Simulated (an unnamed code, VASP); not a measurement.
# KMoC in VASP and in the unnamed code

```
K Mo C
1.0
     4.11495    0.00000    0.00000
     0.00000    4.11495    0.00000
     0.00000    0.00000   10.33411
K Mo C
2 2 2
Cartesian
  2.0575 0.0000 3.0408
  0.0000 2.0575 7.2933
  2.0575 0.0000 10.1096
  0.0000 2.0575 0.2246
  0.0000 0.0000 0.0000
  2.0575 2.0575 0.0000
```

Alike in both runs: functional PBE; k mesh 10 × 10 × 4; occupations gaussian, width 0.1 eV; no spin polarisation.

The unnamed code relaxed the structure, and its values are those at the end. VASP's run is a single point on that final structure, the one shown.

|  | VASP | unnamed code |
| --- | --- | --- |
| version | VASP 6.6.1 | unnamed code |
| potentials or method | VASP PAW PBE potentials, release 64 (K_sv, Mo_sv, C) | scalar-relativistic, plane waves, PAW |
| plane-wave cutoff (eV) | 520 | 420 |
| valence electrons in the cell | 54 | 54 |

|  | VASP | unnamed code | unnamed code less VASP |
| --- | --- | --- | --- |
| gap on the k mesh at the Fermi level (eV) | none | none | - |
| pressure (GPa) | 0.1 | 0.0 | -0.07 |
| rms of the force components (eV/Å) | 0.007 | 0.001 | -0.0059 |

A gap of «none» marks a metal or a gap that the smearing closes.

Cost of the runs:

|  | VASP | unnamed code |
| --- | --- | --- |
| wall time | not given | 107 s |
| run on | 1 core | 1 thread |
| processor | virtual AMD Turin | Arm Neoverse V2 |
| launch command | `mpirun -np 1 vasp_std > vasp.out` | `dft run input.yaml --threads 1 --pin off --max-ram 2560MiB --backend cpu --events-out ev --progress --plain --runs-dir out` |

Each run was timed once on a shared host, so it is rough. The unnamed code's time covers its whole relaxation, of 5 steps. The unnamed code was a development build. These times show the scale of the cost.
